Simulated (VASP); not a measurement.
# Si (Fd-3m) in VASP: further runs

Runs on Si. Level: PBEsol. Tasks: single point, relaxation of cell and atoms.

Program: VASP 6.6.1. These are calculated values, not measurements. Logs are shortened: lines on timing, memory, paths and dates and some standing lists are left out, and cuts for length are marked.

### 1 The cell of the first run

Symmetry: Fd-3m, No. 227, cubic system. The conventional cell has a = 5.433 Å, b = 5.433 Å, c = 5.433 Å, α = 90.00°, β = 90.00°, γ = 90.00°. Si (site symmetry -43m) has 4 Si at 2.35 Å within 3.1 Å.

### 2 Single point, PBEsol

Input file INCAR:

```
PREC     = Accurate       # precision mode
ENCUT    = 500            # plane-wave cutoff, eV
EDIFF    = 1E-6           # SCF threshold, eV
ISMEAR   = 0              # smearing method
SIGMA    = 0.02           # smearing width, eV
LREAL    = False          # projectors in reciprocal space
LASPH    = True           # aspherical terms in the spheres
NELM     = 120            # most SCF steps
ALGO     = Normal         # electronic algorithm
ISIF     = 2              # what is computed and relaxed
LWAVE    = False          # write WAVECAR
LCHARG   = True           # write CHGCAR
GGA      = PS             # functional
LELF     = True           # ELF
LVHAR    = True         
NBANDS   = 11             # bands
GGA_COMPAT= False
```

Input file KPOINTS:

```
regular mesh
0
Gamma
  10 10 10
```

Input file POSCAR:

```
Si
1.0
    0.0000000000      2.7167281905      2.7167281905
    2.7167281905      0.0000000000      2.7167281905
    2.7167281905      2.7167281905      0.0000000000
Si
2
Direct
    0.0000000000      0.0000000000      0.0000000000
    0.2500000000      0.2500000000      0.2500000000
```

Potentials or basis: VASP PAW PBE potentials, release 64 (Si).

Run with:

```console
cat potpaw_PBE.64/Si/POTCAR > POTCAR
mpirun -np 1 vasp_std > vasp.out
```

OUTCAR:

```text
PREC = Accurate
   ENCUT = 500
   EDIFF = 1E-6
   ISMEAR = 0
   LREAL = False
   LASPH = True
   NELM = 120
   ISIF = 2
   GGA = PS

 ion  position               nearest neighbor table
   1  0.000  0.000  0.000-   2 2.35   2 2.35   2 2.35   2 2.35
   2  0.250  0.250  0.250-   1 2.35   1 2.35   1 2.35   1 2.35

  LATTYP: Found a face centered cubic cell.
 ALAT       =     5.4334563810

  Lattice vectors:

 A1 = (   0.0000000000,   2.7167281905,   2.7167281905)
 A2 = (   2.7167281905,   0.0000000000,   2.7167281905)
 A3 = (   2.7167281905,   2.7167281905,   0.0000000000)

Analysis of symmetry for initial positions (statically):
=====================================================================
 Subroutine PRICEL returns:
 Original cell was already a primitive cell.

 Routine SETGRP: Setting up the symmetry group for a
 face centered cubic supercell.

 Subroutine GETGRP returns: Found 48 space group operations
 (whereof 24 operations were pure point group operations)
 out of a pool of 48 trial point group operations.

The static configuration has the point symmetry T_d .
 The point group associated with its full space group is O_h .

Analysis of symmetry for dynamics (positions and initial velocities):
=====================================================================
 Subroutine PRICEL returns:
 Original cell was already a primitive cell.

 Routine SETGRP: Setting up the symmetry group for a
 face centered cubic supercell.

 Subroutine GETGRP returns: Found 48 space group operations
 (whereof 24 operations were pure point group operations)
 out of a pool of 48 trial point group operations.

The dynamic configuration has the point symmetry T_d .
 The point group associated with its full space group is O_h .

 Subroutine INISYM returns: Found 48 space group operations
 (whereof 24 operations are pure point group operations),
 and found     1 'primitive' translations

----------------------------------------------------------------------------------------

                                     Primitive cell

  volume of cell :      40.1022

  direct lattice vectors                    reciprocal lattice vectors
     0.000000000  2.716728191  2.716728191    -0.184044912  0.184044912  0.184044912
     2.716728191  0.000000000  2.716728191     0.184044912 -0.184044912  0.184044912
     2.716728191  2.716728191  0.000000000     0.184044912  0.184044912 -0.184044912

  length of vectors
     3.842033852  3.842033852  3.842033852     0.318775138  0.318775138  0.318775138

  position of ions in fractional coordinates (direct lattice)
     0.000000000  0.000000000  0.000000000
     0.250000000  0.250000000  0.250000000

  ion indices of the primitive-cell ions
   primitive index   ion index
                 1           1
                 2           2

----------------------------------------------------------------------------------------

 KPOINTS: regular mesh

Automatic generation of k-mesh.
 Grid dimensions read from file:
 generate k-points for:   10   10   10

 Generating k-lattice:

  Cartesian coordinates                     Fractional coordinates (reciprocal lattice)
    -0.018404491  0.018404491  0.018404491     0.100000000  0.000000000  0.000000000
     0.018404491 -0.018404491  0.018404491     0.000000000  0.100000000  0.000000000
     0.018404491  0.018404491 -0.018404491     0.000000000  0.000000000  0.100000000

  Length of vectors
     0.031877514  0.031877514  0.031877514

  Shift w.r.t. Gamma in fractional coordinates (k-lattice)
     0.000000000  0.000000000  0.000000000

 Subroutine IBZKPT returns following result:
 ===========================================

 Found     47 irreducible k-points:

 Following reciprocal coordinates:
            Coordinates               Weight
  0.000000  0.000000  0.000000      1.000000
  0.100000  0.000000  0.000000      8.000000
  0.200000  0.000000  0.000000      8.000000
  0.300000  0.000000  0.000000      8.000000
  0.400000  0.000000  0.000000      8.000000
  0.500000  0.000000  0.000000      4.000000
[... 16 lines left out ...]
  0.300000  0.300000  0.000000      6.000000
  0.400000  0.300000  0.000000     24.000000
 [... further k-points ...]
   k-points           NKPTS =     47   k-points in BZ     NKDIM =     47   number of bands    NBANDS=     11
   number of dos      NEDOS =    301   number of ions     NIONS =      2
   total plane-waves  NPLWV =  21952
   dimension x,y,z NGX =    28 NGY =   28 NGZ =   28
   dimension x,y,z NGXF=    56 NGYF=   56 NGZF=   56
   ions per type =               2
   NGX,Y,Z   is equivalent  to a cutoff of  12.12, 12.12, 12.12 a.u.
   NGXF,Y,Z  is equivalent  to a cutoff of  24.23, 24.23, 24.23 a.u.
 SYSTEM =  unknown system
   PREC   = accura    normal or accurate (medium, high low for compatibility)
   ISTART =      0    job   : 0-new  1-cont  2-samecut
   ICHARG =      2    charge: 1-file 2-atom 10-const
   ISPIN  =      1    spin polarized calculation?
   LNONCOLLINEAR =      F non collinear calculations
   LSORBIT =      F    spin-orbit coupling
   LASPH  =      T    aspherical Exc in radial PAW
   ENCUT  =  500.0 eV  36.75 Ry    6.06 a.u.   7.00  7.00  7.00*2*pi/ulx,y,z
   NELM   =    120;   NELMIN=  2; NELMDL= -5     # of ELM steps
   EDIFF  = 0.1E-05   stopping-criterion for ELM
   LREAL  =      F    real-space projection
   EDIFFG = 0.1E-04   stopping-criterion for IOM
   NSW    =      0    number of steps for IOM
   IBRION =     -1    ionic relax: 0-MD 1-quasi-New 2-CG
   NFREE  =      0    steps in history (QN), initial steepest desc. (CG)
   ISIF   =      2    stress and relaxation
   ISYM   =      2    0-nonsym 1-usesym 2-fastsym
   POTIM  = 0.5000    time-step for ionic-motion
   TEBEG  =    0.0;   TEEND  =   0.0 temperature during run
   PSTRESS=    0.0 pullay stress
   NELECT =       8.0000    total number of electrons
   NUPDOWN=      -1.0000    fix difference up-down
   EMIN   =  10.00;   EMAX   =-10.00  energy-range for DOS
   EFERMI =   0.00;   METHOD = LEGACY
   ISMEAR =     0;   SIGMA  =   0.02  broadening in eV -4-tet -1-fermi 0-gaus
   EFERMI_NEDOS =   21; number of points for ismear=-14 and -15
   IALGO  =     38    algorithm
   IMIX   =      4    mixing-type and parameters
     AMIX     =   0.40;   BMIX     =  1.00
     AMIX_MAG =   1.60;   BMIX_MAG =  1.00
  volume/ion in A,a.u.               =      20.05       135.31
  Fermi-wavevector in a.u.,A,eV,Ry     =   0.956567  1.807649 12.449604  0.915020
  Thomas-Fermi vector in A             =   2.085507
   LORBIT       =      0    0 simple, 1 ext, 2 COOP (PROOUT), +10 PAW based schemes
   GGA     = PS    functional components
   LHFCALC =     F    Hartree Fock is set to
   AEXX    =    0.0000 exact exchange contribution
   IVDW    =     0    specifies the selected vdW correction
   LEPSILON=     F    determine dielectric tensor
   LRPA    =     F    only Hartree local field effects (RPA)
 non-spin polarized calculation
 Gauss-broadening in eV      SIGMA  =   0.02
  energy-cutoff  :      500.00
  volume of cell :       40.10
 maximum number of plane-waves:      1034
   NGX = 13   NGY = 13   NGZ = 13

 number of electron       8.0000001 magnetization

 Free energy of the ion-electron system (eV)
  ---------------------------------------------------
  ext. energy  EPLUGINS =         0.00000000
  ---------------------------------------------------
  free energy    TOTEN  =       -11.49263374 eV

  energy without entropy =      -11.49263374  energy(sigma->0) =      -11.49263374

 E-fermi :   5.9417     XC(G=0):  -9.5478

 val. band max:        5.7746787763   @ k =   0.0000   0.0000   0.0000
 cond. band min:       6.2438218471   @ k =   0.4000   0.4000   0.0000
 fundamental gap:      0.4691430708
 Fermi energy:         5.9416893627

 k-point     1 :       0.0000    0.0000    0.0000
  band No.  band energies     occupation
      1      -6.2052      2.00000
      2       5.7747      2.00000
      3       5.7747      2.00000
      4       5.7747      2.00000
      5       8.2914      0.00000
      6       8.2914      0.00000
      7       8.2914      0.00000
      8       9.0815      0.00000
      9      13.4622      0.00000
     10      13.4622      0.00000
     11      13.4788      0.00000

 k-point     2 :       0.1000    0.0000    0.0000
  band No.  band energies     occupation
      1      -6.0740      2.00000
      2       4.6181      2.00000
      3       5.5738      2.00000
      4       5.5738      2.00000
      5       8.2919      0.00000
      6       8.5860      0.00000
      7       8.5860      0.00000
      8      10.0095      0.00000
      9      13.0885      0.00000
     10      13.0885      0.00000
     11      14.0306      0.00000

 k-point     3 :       0.2000    0.0000    0.0000
  band No.  band energies     occupation
      1      -5.6864      2.00000
      2       2.7468      2.00000
      3       5.1908      2.00000
      4       5.1908      2.00000
      5       7.9257      0.00000
      6       9.0934      0.00000
      7       9.0934      0.00000
      8      11.7583      0.00000
      9      12.7602      0.00000
     10      12.7602      0.00000
     11      14.7052      0.00000
[... 267 lines left out ...]
 k-point    23 :       0.3000    0.3000    0.0000
  band No.  band energies     occupation
      1      -4.6519      2.00000
      2       1.3569      2.00000
      3       3.5284      2.00000
      4       3.5284      2.00000
      5       6.5348      0.00000
      6       8.0737      0.00000
      7      12.3860      0.00000
      8      12.3860      0.00000
      9      14.8364      0.00000
     10      15.2002      0.00000
     11      18.0422      0.00000

 k-point    24 :       0.4000    0.3000    0.0000
  band No.  band energies     occupation
      1      -4.0370      2.00000
      2       0.3500      2.00000
      3       2.8884      2.00000
      4       3.3233      2.00000
      5       6.7224      0.00000
      6       7.9097      0.00000
      7      12.6792      0.00000
      8      12.7987      0.00000
      9      16.2104      0.00000
     10      16.4779      0.00000
     11      17.8088      0.00000

 [... further k-points ...]

------------------------ aborting loop because EDIFF is reached ----------------------------------------

  FORCE on cell =-STRESS in cart. coord.  units (eV):
  Direction    XX          YY          ZZ          XY          YZ          ZX
  --------------------------------------------------------------------------------------
  -------------------------------------------------------------------------------------
  Total        0.0298538      0.0298538      0.0298538      0.0000000      0.0000000     -0.0000000
  in kB        1.1927290      1.1927290      1.1927290      0.0000000      0.0000000     -0.0000000
  external PRESSURE =       1.1927290 kB  Pullay stress =       0.0000000 kB

 VOLUME and BASIS-vectors are now :
 -----------------------------------------------------------------------------
  energy-cutoff  :      500.00
  volume of cell :       40.10
      direct lattice vectors                 reciprocal lattice vectors
     0.000000000  2.716728191  2.716728191    -0.184044912  0.184044912  0.184044912
     2.716728191  0.000000000  2.716728191     0.184044912 -0.184044912  0.184044912
     2.716728191  2.716728191  0.000000000     0.184044912  0.184044912 -0.184044912

 POSITION                                       TOTAL-FORCE (eV/Angst)
 -----------------------------------------------------------------------------------
      0.00000      0.00000      0.00000        -0.000000      0.000000     -0.000000
      1.35836      1.35836      1.35836         0.000000     -0.000000      0.000000
 -----------------------------------------------------------------------------------
    total drift:                                0.000000      0.000000     -0.000000

  FREE ENERGIE OF THE ION-ELECTRON SYSTEM (eV)
  ---------------------------------------------------
  free  energy   TOTEN  =       -11.4926337425 eV

  energy  without entropy=      -11.4926337425  energy(sigma->0) =      -11.49263374
```

It took 25 s on 1 thread of AMD EPYC 7R43 (Zen 3), shared host; peak memory 0.12 GiB.

What came out:

| Property | Result |
| --- | --- |
| Free energy | -11.4926 eV |
| Pressure | 0.1 GPa |
| Band gap on the k mesh | 0.47 eV (least direct gap 2.52 eV) |

Caveat: the PAW data sets were made with another functional, which shifts forces and pressure a little. A k mesh can miss the band edges.

### 3 Single point, PBEsol

Input file INCAR:

```
ALGO = Normal
EDIFF = 1E-6
ENCUT = 500
GGA = PS
GGA_COMPAT = False
ISIF = 2
ISMEAR = 0
LASPH = True
LCHARG = True
LELF = True
LREAL = False
LVHAR = True
LWAVE = False
NBANDS = 11
NELM = 120
PREC = Accurate
SIGMA = 0.02
```

Input file KPOINTS:

```
k-points
0
Gamma
  12 12 12
```

POSCAR is that of step 2.

Potentials or basis: VASP PAW PBE potentials, release 64 (Si).

Run with:

```console
cat potpaw_PBE.64/Si/POTCAR > POTCAR
mpirun -np 1 vasp_std > vasp.out
```

Wall time 24 s (1 thread of AMD EPYC 7R43 (Zen 3), shared host); peak memory 0.12 GiB.

It converged, with:

```yaml
Free_energy: -11.4933 eV
Pressure: 0.1 GPa
Band_gap_on_the_k_mesh: 0.46 eV (least direct gap 2.52 eV)
```

Levels at points of the mesh, in eV from the valence-band top:
| k point | band 1 | band 2 | band 3 | band 4 | band 5 | band 6 | band 7 | band 8 | band 9 |
| --- | --- | --- | --- | --- | --- | --- | --- | --- | --- |
| (0.00, 0.00, 0.00) | -11.98 | 0.00 | 0.00 | 0.00 | 2.52 | 2.52 | 2.52 | 3.31 | 7.69 |
| (0.50, 0.00, 0.00) | -9.63 | -7.01 | -1.20 | -1.20 | 1.46 | 3.27 | 3.27 | 7.51 | 10.51 |
| (0.50, 0.50, 0.00) | -7.82 | -7.82 | -2.87 | -2.87 | 0.59 | 0.59 | 10.05 | 10.05 | 10.93 |

Caveat: the PAW data sets were made with another functional, which shifts forces and pressure a little.

### 4 Relaxation of cell and atoms, PBEsol

Input file INCAR:

```
SYSTEM = Si
ALGO = Normal ; EDIFF = 1E-7
EDIFFG = -0.002 ; ENCUT = 500
GGA = PS ; GGA_COMPAT = .FALSE.
IBRION = 2 ; ISIF = 3
ISMEAR = 0 ; LASPH = .TRUE.
LCHARG = .FALSE. ; LREAL = .FALSE.
LWAVE = .FALSE. ; NELM = 120
NELMIN = 4 ; NSW = 100
PREC = Accurate ; SIGMA = 0.02
```

Input file KPOINTS:

```
k-points
0
G
  12 12 12
  0 0 0
```

POSCAR is that of step 3.

Run with:

```console
cat potpaw_PBE.64/Si/POTCAR > POTCAR
mpirun -np 1 vasp_std > vasp.out
```

Run time: 31 s. Hardware: 1 thread of AMD EPYC 7R43 (Zen 3), shared host; peak memory 0.12 GiB.

Results (log left out):

| Item | Value |
| --- | --- |
| Free energy | -11.4933 eV |
| Relaxed volume | 20.07 Å³/atom |
| Relaxed cell | a = 3.844 Å, b = 3.844 Å, c = 3.844 Å, α = 60.00°, β = 60.00°, γ = 60.00° |
| Space group after relaxing (to 0.1 Å) | Fd-3m (No. 227) |
| Energy gained by relaxing | 0.0 meV/atom |
| Ionic steps | 3 |
| Pressure after relaxing | 0.0 GPa |
| Band gap on the k mesh | 0.46 eV (least direct gap 2.52 eV) |

Final structure:
```
CELL_PARAMETERS angstrom
0.00000 2.71780 2.71780
2.71780 0.00000 2.71780
2.71780 2.71780 0.00000
ATOMIC_POSITIONS crystal
Si 0.00000 0.00000 0.00000
Si 0.25000 0.25000 0.25000
```

Levels at points of the mesh, in eV from the valence-band top:
| k point | band 1 | band 2 | band 3 | band 4 | band 5 | band 6 | band 7 | band 8 |
| --- | --- | --- | --- | --- | --- | --- | --- | --- |
| (0.00, 0.00, 0.00) | -11.97 | 0.00 | 0.00 | 0.00 | 2.52 | 2.52 | 2.52 | 3.29 |
| (0.50, 0.00, 0.00) | -9.63 | -7.00 | -1.20 | -1.20 | 1.46 | 3.27 | 3.27 | 7.51 |
| (0.50, 0.50, 0.00) | -7.82 | -7.82 | -2.87 | -2.87 | 0.59 | 0.59 | 10.04 | 10.04 |

Caveat: the PAW data sets were made with another functional, which shifts forces and pressure a little. A k mesh can miss the band edges.

### 5 The runs side by side

```csv
task,cell,k mesh,gap on the mesh (eV),pressure (GPa)
single point,"a = 3.842 Å, angles 60.0°, 2 atoms",10 × 10 × 10,0.47,0.1
single point,"a = 3.842 Å, angles 60.0°, 2 atoms",12 × 12 × 12,0.46,0.1
relaxation of cell and atoms,"relaxed from a = 3.842 Å, angles 60.0°, 2 atoms",12 × 12 × 12,0.46,0.0
```

Alike in all rows: level PBEsol; potentials or basis VASP PAW PBE potentials, release 64 (Si); no spin polarisation; cutoff (eV) 500; smearing gaussian 0.02 eV.

Caveats: the PAW data sets were made with another functional, which shifts forces and pressure a little.

Total energies depend on the potentials used, so only differences within one code and one set of settings carry meaning.
